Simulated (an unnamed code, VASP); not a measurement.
# One calculation of Ni, two programs

The input INCAR:

```
  ALGO = Normal
  EDIFF = 1E-6
  ENCUT = 600
  GGA = CA
  GGA_COMPAT = False
  ISIF = 2
  ISMEAR = -1
  ISPIN = 2
  LASPH = True
  LCHARG = False
  LMAXMIX = 4
  LORBIT = 11
  LREAL = False
  LWAVE = False
  MAGMOM = 0.6 0.6 0.6
  NBANDS = 26
  NELM = 200
  PREC = Accurate
  SIGMA = 0.1
```

File KPOINTS:

```
k-points
0
Gamma
  14 14 5
```

POSCAR

```
Ni
1.0
    0.0000000000      1.7619350000      1.7619350000
   -1.7619350000      1.7619350000      0.0000000000
   -3.5238700000     -3.5238700000      3.5238700000
Ni
3
Direct
    0.0000000000      0.0000000000      0.0000000000
    0.3333333333      0.3333333333      0.3333333333
    0.6666666667      0.6666666667      0.6666666667
```

Input for the unnamed code:

```yaml
crystal:
  lattice:
    - [0.0, 1.761935, 1.761935]
    - [-1.761935, 1.761935, 0.0]
    - [-3.52387, -3.52387, 3.52387]
  atoms:
    - { symbol: Ni, position: [0.0, 0.0, 0.0], spin: 0.6 }
    - { symbol: Ni, position: [0.3333333333, 0.3333333333, 0.3333333333], spin: 0.6 }
    - { symbol: Ni, position: [0.6666666667, 0.6666666667, 0.6666666667], spin: 0.6 }
magnetization:
  spin_polarized: true
kpoints:
  mp_grid: { grid: [14, 14, 5] }
scf:
  occupations: { method: fermi_dirac, width: 0.1 }
  lower_state_search: "off"
hamiltonian:
  xc: lda
  pseudopotentials: { kind: all_electron, lapw: { basis_error: 0.0005 } }
output:
  forces: true
  stress: true
  eigenvalues: true
  populations: true
```

Alike in both runs: task single point; functional LDA; k mesh 14 × 14 × 5; occupations fermi-dirac, width 0.1 eV; collinear spin.

|  | VASP | unnamed code |
| --- | --- | --- |
| version | VASP 6.6.1 | unnamed code |
| potentials or method | VASP PAW LDA potentials, release 64 (Ni), cutoff 600 eV | all-electron LAPW, scalar-relativistic |

VASP gave:

```
pressure (GPa)                                                : -17.6
traceless stress, the component that is largest in VASP (GPa) : 0.05
net moment per atom (μB)                                      : 0.56
size of the moment on the site where the two differ most (μB) : 0.57
```

Estimate the unnamed code's values.

pressure (GPa): -17.7; traceless stress, the component that is largest in VASP (GPa): 0.03; net moment per atom (μB): 0.59; size of the moment on the site where the two differ most (μB): 0.61.

LDA's correlation is that of Perdew and Zunger in VASP and of Perdew and Wang (1992) in the unnamed code. Site moments also hang on the region over which each program counts them. The unnamed code ran all-electron here, and VASP with PAW potentials. The unnamed code's warnings: stability check not made.

How long it took:

|  | unnamed code | VASP |
| --- | --- | --- |
| wall time | 70 s | not given |
| run on | 2 threads | 1 core |
| processor | Arm Neoverse V1 | virtual AMD Turin |
| launch command | `dft run input.yaml --threads 2 --pin off --max-ram 6144MiB --backend cpu --events-out ev --progress --plain --runs-dir out` | `mpirun -np 1 vasp_std > vasp.out` |

Each time is that of a single run on a host shared with other jobs, which can slow it. A time includes anything else that the run computed. The unnamed code was a development build.
